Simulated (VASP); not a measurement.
# TaN (Fm-3m) in VASP: settings compared

The runs below take TaN through single point, with revPBE+D3(BJ), PBE+D3(BJ), PBEsol.

All numbers are computed with VASP 6.6.1; they aren't measurements. Logs are shortened: lines on timing, memory, paths and dates and some standing lists are left out, and cuts for length are marked.

### 1 The cell of the first run

The structure is cubic, space group Fm-3m (No. 225). Conventional cell: a = 4.312 Å, b = 4.312 Å, c = 4.312 Å, α = 90.00°, β = 90.00°, γ = 90.00°. Within 2.9 Å of Ta (site symmetry m-3m) lie 6 N at 2.16 Å. Within 2.9 Å of N (site symmetry m-3m) lie 6 Ta at 2.16 Å.

### 2 Single point, revPBE+D3(BJ), collinear spin (10.02 Å³/atom)

File INCAR:

```
SYSTEM = TaN
  PREC = Accurate
  ENCUT = 600
  EDIFF = 1E-6
  ISMEAR = 0
  SIGMA = 0.05
  LREAL = .False.
  LASPH = .True.
  NELM = 200
  ALGO = Normal
  ISIF = 2
  LWAVE = .False.
  LCHARG = .True.
  ISPIN = 2
  MAGMOM = 0.05 0
  LORBIT = 11
  LMAXMIX = 4
  GGA = RE
  IVDW = 12
  LELF = .True.
  LVHAR = .True.
  NBANDS = 19
  GGA_COMPAT = .False.
```

File KPOINTS:

```
regular mesh
0
Gamma
  10 10 10
  0 0 0
```

File POSCAR:

```
TaN
1.0
    0.0000000000      2.1558541536      2.1558541536
    2.1558541536      0.0000000000      2.1558541536
    2.1558541536      2.1558541536      0.0000000000
Ta N
1 1
Direct
    0.5000000000      0.5000000000      0.5000000000
    0.0000000000      0.0000000000      0.0000000000
```

Potentials or basis: VASP PAW PBE potentials, release 64 (Ta_pv, N).

Run with:

```bash
cat potpaw_PBE.64/Ta_pv/POTCAR potpaw_PBE.64/N/POTCAR > POTCAR
mpirun -np 1 vasp_std > vasp.out
```

OUTCAR:

```text
SYSTEM = TaN
   PREC = Accurate
   ENCUT = 600
   EDIFF = 1E-6
   ISMEAR = 0
   LREAL = .False.
   LASPH = .True.
   NELM = 200
   ISIF = 2
   ISPIN = 2
   LORBIT = 11
   GGA = RE
   IVDW = 12
 IVDW          = 12

 ion  position               nearest neighbor table
   1  0.500  0.500  0.500-   2 2.16   2 2.16   2 2.16   2 2.16   2 2.16   2 2.16
   2  0.000  0.000  0.000-   1 2.16   1 2.16   1 2.16   1 2.16   1 2.16   1 2.16

  LATTYP: Found a face centered cubic cell.
 ALAT       =     4.3117083072

  Lattice vectors:

 A1 = (   0.0000000000,   2.1558541536,   2.1558541536)
 A2 = (   2.1558541536,   0.0000000000,   2.1558541536)
 A3 = (   2.1558541536,   2.1558541536,   0.0000000000)

Analysis of symmetry for initial positions (statically):
=====================================================================
 Subroutine PRICEL returns:
 Original cell was already a primitive cell.

 Routine SETGRP: Setting up the symmetry group for a
 face centered cubic supercell.

 Subroutine GETGRP returns: Found 48 space group operations
 (whereof 48 operations were pure point group operations)
 out of a pool of 48 trial point group operations.

The static configuration has the point symmetry O_h .

Analysis of symmetry for dynamics (positions and initial velocities):
=====================================================================
 Subroutine PRICEL returns:
 Original cell was already a primitive cell.

 Routine SETGRP: Setting up the symmetry group for a
 face centered cubic supercell.

 Subroutine GETGRP returns: Found 48 space group operations
 (whereof 48 operations were pure point group operations)
 out of a pool of 48 trial point group operations.

The dynamic configuration has the point symmetry O_h .

Analysis of structural, dynamic, and magnetic symmetry:
=====================================================================
 Subroutine PRICEL returns:
 Original cell was already a primitive cell.

 Routine SETGRP: Setting up the symmetry group for a
 face centered cubic supercell.

 Subroutine GETGRP returns: Found 48 space group operations
 (whereof 48 operations were pure point group operations)
 out of a pool of 48 trial point group operations.

The overall configuration has the point symmetry O_h .

 Subroutine INISYM returns: Found 48 space group operations
 (whereof 48 operations are pure point group operations),
 and found     1 'primitive' translations

----------------------------------------------------------------------------------------

                                     Primitive cell

  volume of cell :      20.0396

  direct lattice vectors                    reciprocal lattice vectors
     0.000000000  2.155854154  2.155854154    -0.231926635  0.231926635  0.231926635
     2.155854154  0.000000000  2.155854154     0.231926635 -0.231926635  0.231926635
     2.155854154  2.155854154  0.000000000     0.231926635  0.231926635 -0.231926635

  length of vectors
     3.048838183  3.048838183  3.048838183     0.401708716  0.401708716  0.401708716

  position of ions in fractional coordinates (direct lattice)
     0.500000000  0.500000000  0.500000000
     0.000000000  0.000000000  0.000000000

  ion indices of the primitive-cell ions
   primitive index   ion index
                 1           1
                 2           2

----------------------------------------------------------------------------------------

 KPOINTS: regular mesh

Automatic generation of k-mesh.
 Grid dimensions read from file:
 generate k-points for:   10   10   10

 Generating k-lattice:

  Cartesian coordinates                     Fractional coordinates (reciprocal lattice)
    -0.023192664  0.023192664  0.023192664     0.100000000  0.000000000  0.000000000
     0.023192664 -0.023192664  0.023192664     0.000000000  0.100000000  0.000000000
     0.023192664  0.023192664 -0.023192664     0.000000000  0.000000000  0.100000000

  Length of vectors
     0.040170872  0.040170872  0.040170872

  Shift w.r.t. Gamma in fractional coordinates (k-lattice)
     0.000000000  0.000000000  0.000000000

 Subroutine IBZKPT returns following result:
 ===========================================

 Found     47 irreducible k-points:

 Following reciprocal coordinates:
            Coordinates               Weight
  0.000000  0.000000  0.000000      1.000000
  0.100000  0.000000  0.000000      8.000000
  0.200000  0.000000  0.000000      8.000000
  0.300000  0.000000  0.000000      8.000000
  0.400000  0.000000  0.000000      8.000000
  0.500000  0.000000  0.000000      4.000000
[... 16 lines left out ...]
  0.300000  0.300000  0.000000      6.000000
  0.400000  0.300000  0.000000     24.000000
 [... further k-points ...]
   k-points           NKPTS =     47   k-points in BZ     NKDIM =     47   number of bands    NBANDS=     19
   number of dos      NEDOS =    301   number of ions     NIONS =      2
   total plane-waves  NPLWV =  13824
   dimension x,y,z NGX =    24 NGY =   24 NGZ =   24
   dimension x,y,z NGXF=    48 NGYF=   48 NGZF=   48
   ions per type =               1   1
   NGX,Y,Z   is equivalent  to a cutoff of  13.09, 13.09, 13.09 a.u.
   NGXF,Y,Z  is equivalent  to a cutoff of  26.17, 26.17, 26.17 a.u.
 SYSTEM =  TaN
   PREC   = accura    normal or accurate (medium, high low for compatibility)
   ISTART =      0    job   : 0-new  1-cont  2-samecut
   ICHARG =      2    charge: 1-file 2-atom 10-const
   ISPIN  =      2    spin polarized calculation?
   LNONCOLLINEAR =      F non collinear calculations
   LSORBIT =      F    spin-orbit coupling
   LASPH  =      T    aspherical Exc in radial PAW
   ENCUT  =  600.0 eV  44.10 Ry    6.64 a.u.   6.09  6.09  6.09*2*pi/ulx,y,z
   NELM   =    200;   NELMIN=  2; NELMDL= -5     # of ELM steps
   EDIFF  = 0.1E-05   stopping-criterion for ELM
   LREAL  =      F    real-space projection
   EDIFFG = 0.1E-04   stopping-criterion for IOM
   NSW    =      0    number of steps for IOM
   IBRION =     -1    ionic relax: 0-MD 1-quasi-New 2-CG
   NFREE  =      0    steps in history (QN), initial steepest desc. (CG)
   ISIF   =      2    stress and relaxation
   ISYM   =      2    0-nonsym 1-usesym 2-fastsym
   POTIM  = 0.5000    time-step for ionic-motion
   TEBEG  =    0.0;   TEEND  =   0.0 temperature during run
   PSTRESS=    0.0 pullay stress
   NELECT =      16.0000    total number of electrons
   NUPDOWN=      -1.0000    fix difference up-down
   EMIN   =  10.00;   EMAX   =-10.00  energy-range for DOS
   EFERMI =   0.00;   METHOD = LEGACY
   ISMEAR =     0;   SIGMA  =   0.05  broadening in eV -4-tet -1-fermi 0-gaus
   EFERMI_NEDOS =   21; number of points for ismear=-14 and -15
   IALGO  =     38    algorithm
   IMIX   =      4    mixing-type and parameters
     AMIX     =   0.40;   BMIX     =  1.00
     AMIX_MAG =   1.60;   BMIX_MAG =  1.00
  volume/ion in A,a.u.               =      10.02        67.62
  Fermi-wavevector in a.u.,A,eV,Ry     =   1.518747  2.870016 31.383098  2.306593
  Thomas-Fermi vector in A             =   2.627826
   LORBIT       =     11    0 simple, 1 ext, 2 COOP (PROOUT), +10 PAW based schemes
   GGA     = RE    functional components
   LHFCALC =     F    Hartree Fock is set to
   AEXX    =    0.0000 exact exchange contribution
   IVDW    =    12    specifies the selected vdW correction
   LEPSILON=     F    determine dielectric tensor
   LRPA    =     F    only Hartree local field effects (RPA)
 spin polarized calculation
 Gauss-broadening in eV      SIGMA  =   0.05
  energy-cutoff  :      600.00
  volume of cell :       20.04
 maximum number of plane-waves:       692
   NGX = 13   NGY = 13   NGZ = 13

 number of electron      15.9999998 magnetization      -0.0000384

 number of electron      15.9999998 magnetization       0.0001291

 Free energy of the ion-electron system (eV)
  ---------------------------------------------------
  ext. energy  EPLUGINS =         0.00000000
  ---------------------------------------------------
  free energy    TOTEN  =       -20.81491506 eV

  energy without entropy =      -20.81372470  energy(sigma->0) =      -20.81431988

 E-fermi :  10.3558     XC(G=0): -13.7291

 val. band max:       10.2268183497   @ k =  -0.2000   0.2000   0.0000
 cond. band min:      10.3759295260   @ k =  -0.3000   0.3000   0.1000
 fundamental gap:      0.1491111764
 Fermi energy:        10.3558019256

 spin component 1

 k-point     1 :       0.0000    0.0000    0.0000
  band No.  band energies     occupation
      1     -25.3931      1.00000
      2     -25.3931      1.00000
      3     -25.3931      1.00000
      4      -9.0921      1.00000
      5       6.3179      1.00000
      6       6.3179      1.00000
[... 11 lines left out ...]
     18      35.6986      0.00000
     19      38.2139      0.00000
[... 485 lines left out ...]
 k-point    24 :       0.4000    0.3000    0.0000
  band No.  band energies     occupation
      1     -26.1458      1.00000
      2     -25.6912      1.00000
      3     -25.6589      1.00000
      4      -7.4399      1.00000
      5       2.0657      1.00000
      6       4.1135      1.00000
[... 11 lines left out ...]
     18      29.5273      0.00000
     19      34.4997      0.00000

 [... further k-points ...]

 spin component 2

 k-point     1 :       0.0000    0.0000    0.0000
  band No.  band energies     occupation
      1     -25.3934      1.00000
      2     -25.3934      1.00000
      3     -25.3934      1.00000
      4      -9.0922      1.00000
      5       6.3179      1.00000
      6       6.3179      1.00000
[... 11 lines left out ...]
     18      35.6985      0.00000
     19      38.2139      0.00000
[... 485 lines left out ...]
 k-point    24 :       0.4000    0.3000    0.0000
  band No.  band energies     occupation
      1     -26.1462      1.00000
      2     -25.6915      1.00000
      3     -25.6593      1.00000
      4      -7.4399      1.00000
      5       2.0657      1.00000
      6       4.1135      1.00000
[... 11 lines left out ...]
     18      29.5273      0.00000
     19      34.4997      0.00000

 [... further k-points ...]

------------------------ aborting loop because EDIFF is reached ----------------------------------------

 Edisp (eV)   -1.86658

 E8    (eV) :    -1.3273

  FORCE on cell =-STRESS in cart. coord.  units (eV):
  Direction    XX          YY          ZZ          XY          YZ          ZX
  --------------------------------------------------------------------------------------
  -------------------------------------------------------------------------------------
  Total       2.10798     2.10798     2.10798     0.00000    -0.00000     0.00000
  in kB     168.53479   168.53479   168.53479     0.00000    -0.00000     0.00000
  external pressure =      168.53 kB  Pullay stress =        0.00 kB

 VOLUME and BASIS-vectors are now :
 -----------------------------------------------------------------------------
  energy-cutoff  :      600.00
  volume of cell :       20.04
      direct lattice vectors                 reciprocal lattice vectors
     0.000000000  2.155854154  2.155854154    -0.231926635  0.231926635  0.231926635
     2.155854154  0.000000000  2.155854154     0.231926635 -0.231926635  0.231926635
     2.155854154  2.155854154  0.000000000     0.231926635  0.231926635 -0.231926635

 POSITION                                       TOTAL-FORCE (eV/Angst)
 -----------------------------------------------------------------------------------
      2.15585      2.15585      2.15585         0.000000      0.000000      0.000000
      0.00000      0.00000      0.00000        -0.000000     -0.000000     -0.000000
 -----------------------------------------------------------------------------------
    total drift:                                0.000000     -0.000000     -0.000000

  FREE ENERGIE OF THE ION-ELECTRON SYSTEM (eV)
  ---------------------------------------------------
  free  energy   TOTEN  =       -22.6814970604 eV

  energy  without entropy=      -22.6803066960  energy(sigma->0) =      -22.68090188

 total charge

# of ion       s       p       d       tot
------------------------------------------
    1        0.291   6.257   2.531   9.078
    2        1.236   2.583   0.000   3.819
--------------------------------------------------
tot          1.527   8.840   2.531  12.898

 magnetization (x)

# of ion       s       p       d       tot
------------------------------------------
    1       -0.000  -0.000  -0.000  -0.000
    2        0.000   0.000   0.000   0.000
--------------------------------------------------
tot         -0.000   0.000  -0.000  -0.000
```

Run time: 24 s. Hardware: 1 thread of Intel Xeon 8481C, shared host; peak memory 0.19 GiB.

Results:

| Property | Result |
| --- | --- |
| Free energy | -22.6815 eV |
| Pressure | 16.9 GPa |
| Band gap on the k mesh | zero (filled and empty bands overlap) |
| Net moment | 0.00 μB per cell |
| Valence electrons inside the program's atomic spheres | Ta 9.08; N 3.82 |
| Dispersion energy per atom | -0.933 eV |

Caveat: the cell stands under pressure; the PAW data sets were made with another functional, which shifts forces and pressure a little; spin-orbit coupling is left out, which moves the levels of the heavy elements.

### 3 Single point, PBE+D3(BJ), collinear spin (10.58 Å³/atom)

This run uses another cell than the first one, of 10.58 Å³/atom.

File INCAR:

```
SYSTEM = TaN
PREC = Accurate
ENCUT = 600
EDIFF = 1E-6
ISMEAR = 0
SIGMA = 0.05
LREAL = .False.
LASPH = .True.
NELM = 200
ALGO = Normal
ISIF = 2
LWAVE = .False.
LCHARG = .False.
ISPIN = 2
MAGMOM = 0.05 0
LORBIT = 11
LMAXMIX = 4
GGA = PE
IVDW = 12
NBANDS = 19
GGA_COMPAT = .False.
```

KPOINTS is that of step 2.

File POSCAR:

```
TaN
1.0
    0.0000000000      2.1955009804      2.1955009804
    2.1955009804      0.0000000000      2.1955009804
    2.1955009804      2.1955009804      0.0000000000
Ta N
1 1
Direct
    0.5000000000      0.5000000000      0.5000000000
    0.0000000000      0.0000000000      0.0000000000
```

Potentials or basis: VASP PAW PBE potentials, release 64 (Ta_pv, N).

Run with:

```bash
cat potpaw_PBE.64/Ta_pv/POTCAR potpaw_PBE.64/N/POTCAR > POTCAR
mpirun -np 1 vasp_std > vasp.out
```

Run time: 33 s. Hardware: 1 thread of Intel Xeon 8481C, shared host; peak memory 0.21 GiB.

Results (log left out):

```yaml
Free_energy: -22.7820 eV
Pressure: -0.8 GPa
Band_gap_on_the_k_mesh: zero (filled and empty bands overlap)
Net_moment: 0.00 μB per cell
Valence_electrons_inside_the_program's_atomic_spheres: Ta 8.95; N 3.77
Dispersion_energy_per_atom: -0.475 eV
```

Levels at points of the mesh, in eV from the Fermi level:
Spin up:
```
           k point  band 6  band 7  band 8  band 9  band 10  band 11
(0.00, 0.00, 0.00)   -3.87   -3.87   -2.17   -2.17    -2.17     0.02
(0.50, 0.00, 0.00)   -7.65   -7.65    1.87    1.87     1.96     3.80
(0.50, 0.50, 0.00)   -5.55   -4.68   -4.68    2.08     3.52     3.52
```
Spin down:
```csv
k point,band 4,band 5,band 6,band 7,band 8,band 9,band 10,band 11,band 12,band 13
"(0.00, 0.00, 0.00)",-18.94,-3.87,-3.87,-3.87,-2.17,-2.17,-2.17,0.02,0.02,1.52
"(0.50, 0.00, 0.00)",-15.89,-10.45,-7.65,-7.65,1.87,1.87,1.96,3.80,7.54,7.54
"(0.50, 0.50, 0.00)",-17.68,-6.69,-5.55,-4.68,-4.68,2.08,3.52,3.52,4.54,6.82
```

Caveat: three body term missing; spin-orbit coupling is left out, which moves the levels of the heavy elements.

### 4 Single point, PBEsol, collinear spin (10.47 Å³/atom)

This run uses another cell than the first one, of 10.47 Å³/atom.

File INCAR:

```
PREC = Accurate ; ENCUT = 600
EDIFF = 1E-6 ; ISMEAR = 0
SIGMA = 0.05 ; LREAL = False
LASPH = True ; NELM = 200
ALGO = Normal ; ISIF = 2
LWAVE = False ; LCHARG = False
ISPIN = 2 ; MAGMOM = 0.05 0
LORBIT = 11 ; LMAXMIX = 4
GGA = PS ; NBANDS = 19
GGA_COMPAT = False
```

File KPOINTS:

```
regular mesh
0
Gamma
  10 10 10
```

File POSCAR:

```
TaN
1.0
    0.0000000000      2.1875745395      2.1875745395
    2.1875745395      0.0000000000      2.1875745395
    2.1875745395      2.1875745395      0.0000000000
Ta N
1 1
Direct
    0.5000000000      0.5000000000      0.5000000000
    0.0000000000      0.0000000000      0.0000000000
```

Run with:

```bash
cat potpaw_PBE.64/Ta_pv/POTCAR potpaw_PBE.64/N/POTCAR > POTCAR
mpirun -np 1 vasp_std > vasp.out
```

Run time: 47 s. Hardware: 1 thread of Intel Xeon 8481C, shared host; peak memory 0.2 GiB.

It converged, with:

```yaml
Free_energy: -23.2268 eV
Pressure: 0.9 GPa
Band_gap_on_the_k_mesh: zero (filled and empty bands overlap)
Net_moment: 0.00 μB per cell
Valence_electrons_inside_the_program's_atomic_spheres: Ta 8.98; N 3.75
```

Levels at points of the mesh, in eV from the Fermi level:
Spin up:
```tsv
k point	band 5	band 6	band 7	band 8	band 9	band 10	band 11	band 12
(0.00, 0.00, 0.00)	-3.87	-3.87	-3.87	-2.22	-2.22	-2.22	-0.02	-0.02
(0.50, 0.00, 0.00)	-10.57	-7.73	-7.73	1.91	1.91	2.02	3.81	7.68
(0.50, 0.50, 0.00)	-6.70	-5.65	-4.68	-4.68	2.09	3.60	3.60	4.69
```
Spin down:
| k point | band 6 | band 7 | band 8 | band 9 | band 10 | band 11 |
| --- | --- | --- | --- | --- | --- | --- |
| (0.00, 0.00, 0.00) | -3.87 | -3.87 | -2.22 | -2.22 | -2.22 | -0.02 |
| (0.50, 0.00, 0.00) | -7.73 | -7.73 | 1.91 | 1.91 | 2.02 | 3.81 |
| (0.50, 0.50, 0.00) | -5.65 | -4.68 | -4.68 | 2.09 | 3.60 | 3.60 |

Caveat: the PAW data sets were made with another functional, which shifts forces and pressure a little; spin-orbit coupling is left out, which moves the levels of the heavy elements.

### 5 Summary

```tsv
level	cell	gap on the mesh (eV)	pressure (GPa)	moment (μB)
revPBE+D3(BJ)	a = 3.049 Å, angles 60.0°, 2 atoms	none	16.9	0.00
PBE+D3(BJ)	a = 3.105 Å, angles 60.0°, 2 atoms	none	-0.8	0.00
PBEsol	a = 3.094 Å, angles 60.0°, 2 atoms	none	0.9	0.00
```

Alike in all rows: task single point; potentials or basis VASP PAW PBE potentials, release 64 (Ta_pv, N); spin collinear; k mesh 10 × 10 × 10; cutoff (eV) 600; smearing gaussian 0.05 eV.

Caveats: spin-orbit coupling is left out, which moves the levels of the heavy elements; the PAW data sets were made with another functional, which shifts forces and pressure a little (at least some runs); the cell stands under pressure (at least some runs); three body term missing (at least some runs).

Total energies depend on the potentials used, so only differences within one code and one set of settings carry meaning.

The gap in the log of VASP goes by the Fermi energy; the results here count the filled bands.